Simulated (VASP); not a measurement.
# BeS in VASP: further runs, part 2 of 2

VASP 6.6.1. The steps go on from the part before.

### 5 Single point, HSE06 (uniaxial z strain +2.4%)

The input, POSCAR:

```
BeS
1.0
    0.0000000000      2.4343066366      2.4917562732
    2.4343066366      0.0000000000      2.4917562732
    2.4343066366      2.4343066366      0.0000000000
Be S
1 1
Direct
    0.0000000000      0.0000000000      0.0000000000
    0.2500000000      0.2500000000      0.2500000000
```

The input, INCAR.step1:

```
SYSTEM = BeS
PREC = Accurate ; ENCUT = 520
EDIFF = 1E-5 ; ISMEAR = 0
SIGMA = 0.01 ; LREAL = .FALSE.
LASPH = .TRUE. ; NELM = 80
ALGO = Normal ; ISIF = 2
LWAVE = .TRUE. ; LCHARG = .FALSE.
NBANDS = 11 ; GGA = PE
```

The input, INCAR.step2:

```
SYSTEM = BeS
PREC = Accurate ; ENCUT = 520
EDIFF = 1E-6 ; ISMEAR = 0
SIGMA = 0.01 ; LREAL = .FALSE.
LASPH = .TRUE. ; NELM = 80
ALGO = Normal ; ISIF = 2
LWAVE = .FALSE. ; LCHARG = .FALSE.
GGA = PE ; LHFCALC = .TRUE.
HFSCREEN = 0.2079 ; PRECFOCK = Normal
NBANDS = 11 ; ISTART = 1
```

The input, KPOINTS:

```
regular mesh
0
G
  6 6 6
  0 0 0
```

Potentials or basis: VASP PAW PBE potentials, release 64 (Be, S).

Run with:

```sh
cat potpaw_PBE.64/Be/POTCAR potpaw_PBE.64/S/POTCAR > POTCAR
cp INCAR.step1 INCAR
mpirun -np 1 vasp_std > vasp.out
cp INCAR.step2 INCAR
mpirun -np 1 vasp_std > vasp.out
```

OUTCAR:

```text
SYSTEM = BeS
   PREC = Accurate
   ENCUT = 520
   EDIFF = 1E-6
   ISMEAR = 0
   LREAL = .FALSE.
   LASPH = .TRUE.
   NELM = 80
   ISIF = 2
   GGA = PE
   LHFCALC = .TRUE.
   HFSCREEN = 0.2079
   PRECFOCK = Normal
   ISTART = 1

 ion  position               nearest neighbor table
   1  0.000  0.000  0.000-   2 2.12   2 2.12   2 2.12   2 2.12
   2  0.250  0.250  0.250-   1 2.12   1 2.12   1 2.12   1 2.12

  LATTYP: Found a body centered tetragonal cell.
 ALAT       =     3.4426294605
 C/A-ratio  =     1.4475890024

  Lattice vectors:

 A1 = (  -2.4343066366,   0.0000000000,   2.4917562732)
 A2 = (   2.4343066366,   0.0000000000,   2.4917562732)
 A3 = (   0.0000000000,   2.4343066366,  -2.4917562732)

Analysis of symmetry for initial positions (statically):
=====================================================================
 Subroutine PRICEL returns:
 Original cell was already a primitive cell.

 Routine SETGRP: Setting up the symmetry group for a
 body centered tetragonal supercell.

 Subroutine GETGRP returns: Found  8 space group operations
 (whereof  8 operations were pure point group operations)
 out of a pool of 16 trial point group operations.

[... 183 lines left out ...]
      4       3.2103      2.00000
      5       9.9216      0.00000
      6      10.0365      0.00000
      7      10.0365      0.00000
      8      10.0661      0.00000
      9      17.0780      0.00000
     10      17.6260      0.00000
     11      19.1602      0.00000
[... 309 lines left out ...]
 k-point    24 :       0.5000    0.0000    0.3333
  band No.  band energies     occupation
      1      -9.5687      2.00000
      2      -1.7842      2.00000
      3      -0.1702      2.00000
      4       0.6945      2.00000
      5       8.2195      0.00000
      6      10.4197      0.00000
      7      15.0518      0.00000
      8      15.5159      0.00000
      9      18.7464      0.00000
     10      19.9171      0.00000
     11      21.0558      0.00000

 [... further k-points ...]

------------------------ aborting loop because EDIFF is reached ----------------------------------------

  FORCE on cell =-STRESS in cart. coord.  units (eV):
  Direction    XX          YY          ZZ          XY          YZ          ZX
  --------------------------------------------------------------------------------------
  -------------------------------------------------------------------------------------
  Total       -0.4355941     -0.4355941     -0.8862255      0.0000000     -0.0000000     -0.0000000
  in kB      -23.6323272    -23.6323272    -48.0804689      0.0000000     -0.0000000     -0.0000000
  external PRESSURE =     -31.7817078 kB  Pullay stress =       0.0000000 kB

 VOLUME and BASIS-vectors are now :
 -----------------------------------------------------------------------------
  energy-cutoff  :      520.00
  volume of cell :       29.53
      direct lattice vectors                 reciprocal lattice vectors
     0.000000000  2.434306637  2.491756273    -0.205397296  0.205397296  0.200661680
     2.434306637  0.000000000  2.491756273     0.205397296 -0.205397296  0.200661680
     2.434306637  2.434306637  0.000000000     0.205397296  0.205397296 -0.200661680

 POSITION                                       TOTAL-FORCE (eV/Angst)
 -----------------------------------------------------------------------------------
      0.00000      0.00000      0.00000        -0.000000     -0.000000      0.000000
      1.21715      1.21715      1.24588         0.000000      0.000000     -0.000000
 -----------------------------------------------------------------------------------
    total drift:                                0.000000      0.000000      0.000000

  FREE ENERGIE OF THE ION-ELECTRON SYSTEM (eV)
  ---------------------------------------------------
  free  energy   TOTEN  =       -11.3751051130 eV

  energy  without entropy=      -11.3751051130  energy(sigma->0) =      -11.37510511
```

OUTCAR.step1:

```text
SYSTEM = BeS
   PREC = Accurate
   ENCUT = 520
   EDIFF = 1E-5
   ISMEAR = 0
   LREAL = .FALSE.
   LASPH = .TRUE.
[... 559 lines left out ...]
      0.00000      0.00000      0.00000        -0.000000     -0.000000     -0.000000
      1.21715      1.21715      1.24588         0.000000      0.000000      0.000000
 -----------------------------------------------------------------------------------
    total drift:                                0.000000      0.000000     -0.000000

  FREE ENERGIE OF THE ION-ELECTRON SYSTEM (eV)
  ---------------------------------------------------
  free  energy   TOTEN  =       -10.0048648843 eV

  energy  without entropy=      -10.0048648843  energy(sigma->0) =      -10.00486488
```

OSZICAR.step1:

```text
N       E                     dE             d eps       ncg     rms          rms(c)
DAV:   1     0.207747680313E+02    0.20775E+02   -0.39772E+03   660   0.628E+02
DAV:   2    -0.901882888455E+01   -0.29794E+02   -0.28798E+02   907   0.117E+02
DAV:   3    -0.101560921576E+02   -0.11373E+01   -0.11355E+01   852   0.223E+01
DAV:   4    -0.101629391136E+02   -0.68470E-02   -0.68458E-02   835   0.213E+00
DAV:   5    -0.101629922233E+02   -0.53110E-04   -0.53109E-04   851   0.173E-01    0.539E+00
DAV:   6    -0.100382586762E+02    0.12473E+00   -0.12418E-01   738   0.163E+00    0.369E+00
DAV:   7    -0.100033937073E+02    0.34865E-01   -0.10625E-01   786   0.169E+00    0.104E+00
DAV:   8    -0.100047124115E+02   -0.13187E-02   -0.65968E-03   881   0.405E-01    0.131E-01
DAV:   9    -0.100048053240E+02   -0.92913E-04   -0.50505E-04   823   0.141E-01    0.268E-02
DAV:  10    -0.100048605438E+02   -0.55220E-04   -0.86451E-05   767   0.538E-02    0.128E-02
DAV:  11    -0.100048648843E+02   -0.43406E-05   -0.16283E-05   840   0.207E-02
   1 F= -.10004865E+02 E0= -.10004865E+02  d E =-.235684E-37
```

Wall time 14 min (1 thread of Intel Xeon Platinum 8488C (Sapphire Rapids), shared host); peak memory 0.26 GiB.

What came out:

| Item | Value |
| --- | --- |
| Free energy | -11.3751 eV |
| Pressure | -3.2 GPa |
| Band gap on the k mesh | 4.03 eV (least direct gap 6.71 eV) |

Levels at points of the mesh, in eV from the valence-band top:
```tsv
k point	band 2	band 3	band 4	band 5	band 6	band 7
(0.00, 0.00, 0.00)	-0.13	0.00	0.00	6.71	6.83	6.83
(0.50, 0.00, 0.00)	-6.16	-1.23	-1.00	6.39	7.66	7.84
(0.50, 0.50, 0.00)	-5.50	-2.66	-2.66	4.21	6.09	14.17
(0.50, 0.00, 0.50)	-5.34	-2.88	-2.83	4.03	5.87	14.11
```

Caveat: the cell differs from its parent crystal (uniaxial z strain +2.4%); the cell stands under tension; the PAW data sets were made with another functional, which shifts forces and pressure a little. A k mesh can miss the band edges.

### 6 Overview

| level | cell | k mesh | smearing | grid for exact exchange (PRECFOCK) | share of exact exchange | screening parameter | gap on the mesh (eV) | pressure (GPa) |
| --- | --- | --- | --- | --- | --- | --- | --- | --- |
| PBE | a = 3.483, b = 3.483, c = 3.443 Å, angles 60.4, 60.4, 59.2°, 2 atoms | 10 × 10 × 10 | fermi-dirac 0.02 eV | - | - | - | 3.09 | -1.7 |
| r2SCAN | a = 3.483, b = 3.483, c = 3.443 Å, angles 60.4, 60.4, 59.2°, 2 atoms | 10 × 10 × 10 | gaussian 0.01 eV | - | - | - | 3.55 | -1.9 |
| HSE06 | a = 3.297 Å, angles 60.0°, 2 atoms | 6 × 6 × 6 | gaussian 0.01 eV | Normal | 0.25 | 0.2079 1/Å | 3.74 | 14.6 |
| HSE06 | a = 3.483, b = 3.483, c = 3.443 Å, angles 60.4, 60.4, 59.2°, 2 atoms | 6 × 6 × 6 | gaussian 0.01 eV | Normal | 0.25 | 0.2079 1/Å | 4.03 | -3.2 |

Alike in all rows: task single point; potentials or basis VASP PAW PBE potentials, release 64 (Be, S); no spin polarisation; cutoff (eV) 520.

Caveats: the PAW data sets were made with another functional, which shifts forces and pressure a little (at least some runs); the cell stands under pressure (at least some runs); the cell stands under tension (at least some runs).

Total energies depend on the potentials used, so only differences within one code and one set of settings carry meaning.
